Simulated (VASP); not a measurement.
# Au (an interface model): single point with PBE

System: Au (an interface model).

```
Au
1.0
     4.15811    0.00000    0.00000
     0.00000    6.57455    0.00000
     0.00000    0.00000   13.44911
Au
20
Cartesian
  0.0000 0.0000 0.0000
  0.0000 3.9447 1.3149
  0.0000 2.6298 5.2596
  2.0791 1.9724 0.6575
  2.0791 5.9171 1.9724
  2.0791 0.6575 4.6022
  2.0791 4.6022 5.9171
  2.0791 3.2873 3.2873
  0.0000 1.3149 2.6298
  0.0000 5.2596 3.9447
  2.0791 3.9447 11.9842
  2.0791 2.6298 8.0395
  0.0000 1.9724 12.6417
  0.0000 5.9171 11.3267
  0.0000 0.6575 8.6969
  0.0000 4.6022 7.3820
  0.0000 3.2873 10.0118
  2.0791 1.3149 10.6693
  2.0791 5.2596 9.3544
  2.0791 6.5746 6.7246
```

* Program: VASP 6.6.1
* Task: single point
* Functional: PBE
* Potentials or basis: VASP PAW PBE potentials, release 64 (Au)
* Cutoff: 520 eV
* k mesh: 8 × 6 × 3
* Occupations: gaussian, width 0.1 eV
* Spin: no spin polarisation

The pressure is 16.7 GPa. The largest force is 17.217 eV/Å and the band gap on the k mesh is zero (bands 110 and 111 overlap by 1.51 eV).

Forces on the atoms (eV/Å):
```
Au    0.000 -10.548  13.608
Au    0.000   0.488  -0.178
Au    0.000  -0.357   0.052
Au    0.000   0.308   2.270
Au    0.000  -0.200  -0.115
Au    0.000   3.044  -8.243
Au    0.000 -12.549  -7.358
Au    0.000  -0.048   0.007
Au    0.000  -0.010   0.043
Au    0.000   0.057  -0.086
Au    0.000   0.357   0.052
Au    0.000  -0.488  -0.178
Au    0.000  12.549  -7.358
Au    0.000  -3.044  -8.243
Au    0.000   0.200  -0.115
Au    0.000  -0.308   2.270
Au    0.000   0.048   0.007
Au    0.000  -0.057  -0.086
Au    0.000   0.010   0.043
Au    0.000  10.548  13.608
```

Stress tensor (GPa, compression positive):
```
 4.73  0.00  0.00
 0.00 22.84  0.00
 0.00  0.00 22.52
```

Levels at points of the mesh, in eV from the Fermi level:
| k point | band 106 | band 107 | band 108 | band 109 | band 110 | band 111 | band 112 | band 113 | band 114 | band 115 |
| --- | --- | --- | --- | --- | --- | --- | --- | --- | --- | --- |
| (0.00, 0.00, 0.00) | -1.46 | -1.10 | -0.88 | -0.73 | -0.69 | -0.35 | 1.33 | 1.50 | 1.57 | 1.94 |
| (0.50, 0.00, 0.00) | -1.19 | -0.37 | -0.37 | 0.19 | 0.19 | 0.49 | 0.49 | 0.60 | 0.60 | 0.88 |
| (0.00, 0.50, 0.00) | -1.40 | -1.15 | -1.11 | -0.79 | -0.76 | 1.36 | 2.05 | 2.14 | 2.47 | 2.52 |
| (0.50, 0.50, 0.00) | -1.27 | -1.08 | -1.08 | -1.02 | -1.02 | -0.83 | -0.83 | 0.30 | 0.30 | 0.67 |

Wall time 8.4 min on 1 × NVIDIA H100 80GB with 1 thread of AMD EPYC 7R13 Processor (Zen 3), with other jobs on the host, peak memory 2.2 GiB.

Caveat: spin-orbit coupling is left out, which moves the levels of the heavy elements.
